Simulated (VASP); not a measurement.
**BeCd2O: single point with PBE**

BeCd2O:

```xyz
4
Lattice="5.7078 0.0000 0.0000 -2.8539 4.9431 0.0000 0.0000 0.0000 2.8830" Properties=species:S:1:pos:R:3 pbc="T T T"
Be    0.0000    0.0000    1.4415
Cd    0.0000    3.2954    1.4415
Cd    2.8539    1.6477    1.4415
O     0.0000    0.0000    0.0000
```

The cell was generated, and may not be a known phase.

- Program: VASP 6.6.1
- Task: single point
- Functional: PBE
- Potentials or basis: VASP PAW PBE potentials, release 64 (Be, Cd, O)
- Cutoff: 600 eV
- k mesh: 5 × 5 × 5
- Occupations: gaussian, width 0.2 eV
- Spin: no spin polarisation

```yaml
Pressure: 0.4 GPa
Band_gap_on_the_k_mesh: zero (bands 16 and 17 overlap by 2.27 eV)
```

Stress tensor (GPa, compression positive):
```
 0.71  0.00  0.00
 0.00  0.71  0.00
 0.00  0.00 -0.23
```

Levels at points of the mesh, in eV from the Fermi level:
| k point | band 14 | band 15 | band 16 | band 17 | band 18 | band 19 |
| --- | --- | --- | --- | --- | --- | --- |
| (0.00, 0.00, 0.00) | -4.80 | -4.80 | -1.11 | 0.31 | 0.31 | 3.91 |

It took 36 s on 1 thread of Intel(R) Xeon(R) Processor (Emerald Rapids) (shared host), peak memory 0.23 GiB.

Caveat: the k points lie up to 0.44 Å⁻¹ apart, too coarse for converged energies and pressures of a metal.
